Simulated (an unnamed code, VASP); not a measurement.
ZnS: VASP beside the unnamed code

```
CELL_PARAMETERS angstrom
4.82206 0.12247 -0.48719
-0.12247 -4.98713 0.18680
0.48719 0.18680 -5.19902
ATOMIC_POSITIONS crystal
Zn 0.96084 0.97748 0.98060
Zn 0.50877 0.49740 0.97282
Zn 0.44474 0.96466 0.53463
Zn 0.04852 0.52486 0.49216
S 0.76964 0.74954 0.76694
S 0.27008 0.25382 0.78016
S 0.24296 0.74848 0.22319
S 0.75446 0.28376 0.24949
```

Alike in both runs: task single point; functional PBEsol; k mesh 6 × 6 × 6; no spin polarisation.

|  | VASP | unnamed code |
| --- | --- | --- |
| version | VASP 6.6.1 | unnamed code |
| potentials or method | VASP PAW PBE potentials, release 64 (Zn, S) | scalar-relativistic, plane waves, PAW |
| plane-wave cutoff (eV) | 500 | 420 |
| occupations | methfessel-paxton of order 1, width 0.05 eV | methfessel-paxton of order 1, width 0.001 eV |
| valence electrons in the cell | 72 | 72 |

VASP gave:

| Property | Result |
| --- | --- |
| gap on the k mesh at the Fermi level (eV) | 0.24 |
| rms of the force components (eV/Å) | 2.956 |

Task: Which values does the unnamed code return?

Result: gap on the k mesh at the Fermi level (eV): 0.25; rms of the force components (eV/Å): 2.928.

VASP's potentials were made for PBE, not for PBEsol. Atom by atom the forces differ by 0.028 eV/Å (rms over components).

Time and hardware:

|  | VASP | unnamed code |
| --- | --- | --- |
| wall time | not given | 71 s |
| run on | 1 core | 1 thread |
| processor | Intel Xeon 8259CL | Arm Neoverse V2 |
| launch command | `mpirun -np 1 vasp_std > vasp.out` | `dft run input.yaml --threads 1 --pin off --max-ram 2560MiB --backend cpu --events-out ev --progress --plain --runs-dir out` |

Each time is that of a single run on a shared host, so it is rough. A time includes anything else that the run computed. The unnamed code was a development build. These times show the scale of the cost.
